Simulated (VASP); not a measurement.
## PaSi2: single point with PBE+U

PaSi2:

```
Pa Si
1.0
    -1.72018    1.72018    5.01885
     1.72018   -1.72018    5.01885
     1.72018    1.72018   -5.01885
Pa Si
1 2
Direct
  0.00000 0.00000 0.00000
  0.29944 0.29944 0.00000
  0.70056 0.70056 0.00000
```

```yaml
Program: VASP 6.6.1
Task: single point
Functional: PBE
Potentials_or_basis: VASP PAW PBE potentials, release 64 (Pa, Si)
Cutoff: 520 eV
k_mesh: 12 × 12 × 12
Occupations: gaussian, width 0.05 eV
Spin: collinear spin
Starting_moments: "[-0.96, 0.0, 0.0] μB"
Hubbard_terms: Pa f U = 3.0 eV
Dipole_correction: no
k_mesh_for_the_DOS: 18 × 18 × 18
Occupations_for_the_DOS: tetrahedron
Further_INCAR_settings: ALGO = Normal; EDIFF = 1e-06
```

```
Net moment                                            : 0.00 μB per cell
Valence electrons inside the program's atomic spheres : Pa 10.54; Si 1.59
```

Levels at points of the mesh, in eV from the Fermi level:
Spin up:
| k point | band 8 | band 9 | band 10 | band 11 | band 12 | band 13 |
| --- | --- | --- | --- | --- | --- | --- |
| (0.00, 0.00, 0.00) | -1.52 | -1.46 | -1.46 | 0.14 | 0.29 | 0.95 |
| (0.50, 0.00, 0.00) | -2.01 | -1.40 | 0.25 | 0.35 | 0.36 | 0.56 |
| (0.50, 0.50, 0.00) | -4.64 | -3.46 | -1.85 | -0.60 | 0.54 | 0.98 |
| (0.50, 0.50, 0.50) | -1.75 | -0.88 | -0.88 | -0.63 | 0.51 | 1.01 |
Spin down:
```csv
k point,band 6,band 7,band 8,band 9,band 10,band 11,band 12,band 13,band 14
"(0.00, 0.00, 0.00)",-4.12,-3.98,-1.52,-1.46,-1.46,0.14,0.29,0.95,0.95
"(0.50, 0.00, 0.00)",-7.88,-3.81,-2.02,-1.41,0.25,0.35,0.36,0.56,0.89
"(0.50, 0.50, 0.00)",-5.90,-5.62,-4.64,-3.46,-1.85,-0.60,0.54,0.97,1.10
"(0.50, 0.50, 0.50)",-6.92,-1.80,-1.75,-0.88,-0.88,-0.63,0.51,1.01,1.01
```

Eigenvalues of the final occupation matrices:
| site | spin | trace | eigenvalues |
| --- | --- | --- | --- |
| site 1 f | 1 | 0.44 | 0.04 0.04 0.05 0.05 0.05 0.09 0.12 |
| site 1 f | 2 | 0.44 | 0.04 0.04 0.05 0.05 0.05 0.09 0.12 |

It took 18 min on 1 thread of Intel(R) Xeon(R) 6975P-C (Granite Rapids), on a shared host, peak memory 0.88 GiB.

Caveat: spin-orbit coupling is left out, which moves the levels of the heavy elements; the U is typed as a test and isn't derived for this compound.
